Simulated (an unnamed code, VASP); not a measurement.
**Os in VASP and in the unnamed code**

Contents of INCAR:

```
ALGO = Normal ; EDIFF = 1E-6
ENCUT = 520 ; ISIF = 2
ISMEAR = -1 ; LASPH = T
LCHARG = F ; LREAL = F
LWAVE = F ; NBANDS = 15
NELM = 100 ; PREC = Accurate
SIGMA = 0.1
```

The input KPOINTS:

```
k-points
0
Gamma
  13 13 8
```

Contents of POSCAR:

```
Os
1.0
    2.7175247593      0.0000000000      0.0000000000
   -1.3587623796      2.3534454770      0.0000000000
    0.0000000000      0.0000000000      4.2844606214
Os
2
Direct
    0.3333333333      0.6666666667      0.2500000000
    0.6666666667      0.3333333333      0.7500000000
```

Input for the unnamed code:

```yaml
crystal:
  lattice:
    - [2.7175247593, 0.0, 0.0]
    - [-1.3587623796, 2.353445477, 0.0]
    - [0.0, 0.0, 4.2844606214]
  atoms:
    - { symbol: Os, position: [0.3333333333, 0.6666666667, 0.25] }
    - { symbol: Os, position: [0.6666666667, 0.3333333333, 0.75] }
hamiltonian:
  xc: lda
  pseudopotentials:
    kind: paw
    paw:
      Os: "pseudopotentials/Os.paw"
basis:
  ecutwfc: 800
  fft_grid_basis: typed
kpoints:
  mp_grid: { grid: [13, 13, 8], shift: [0, 0, 0] }
magnetization:
  spin_polarized: false
scf:
  occupations: { method: fermi_dirac, width: 0.1 }
  lower_state_search: "off"
output:
  stress: true
```

Alike in both runs: task single point; functional LDA; k mesh 13 × 13 × 8; occupations fermi-dirac, width 0.1 eV; no spin polarisation.

|  | VASP | unnamed code |
| --- | --- | --- |
| version | VASP 6.6.1 | unnamed code |
| potentials or method | VASP PAW LDA potentials, release 64 (Os), cutoff 520 eV | plane waves (800 eV) with PAW, scalar-relativistic |
| valence electrons in the cell | 16 | 32 |

VASP gave:

```
pressure (GPa)                                                : 1.1
traceless stress, the component that is largest in VASP (GPa) : -0.59
```

Task: Which values does the unnamed code return?

Result: Pressure (GPa): 0.1; traceless stress, the component that is largest in VASP (GPa): -0.50.

LDA's correlation is that of Perdew and Zunger in VASP and of Perdew and Wang (1992) in the unnamed code. VASP's potentials hold 16 valence electrons a cell and the unnamed code's 32, so a difference there can come from the potentials and not from the codes.

Spin-orbit coupling is off throughout.

Run times:

- unnamed code: 2.5 s of wall time on 2 threads of an Arm Neoverse V2, started by `dft run input.yaml --threads 2 --pin off --max-ram 5120MiB --backend cpu --events-out ev --progress --plain --runs-dir out`.

Each run was timed once on a host shared with other jobs, which can slow it. A run may also have computed things that aren't shown. The unnamed code was a development build.
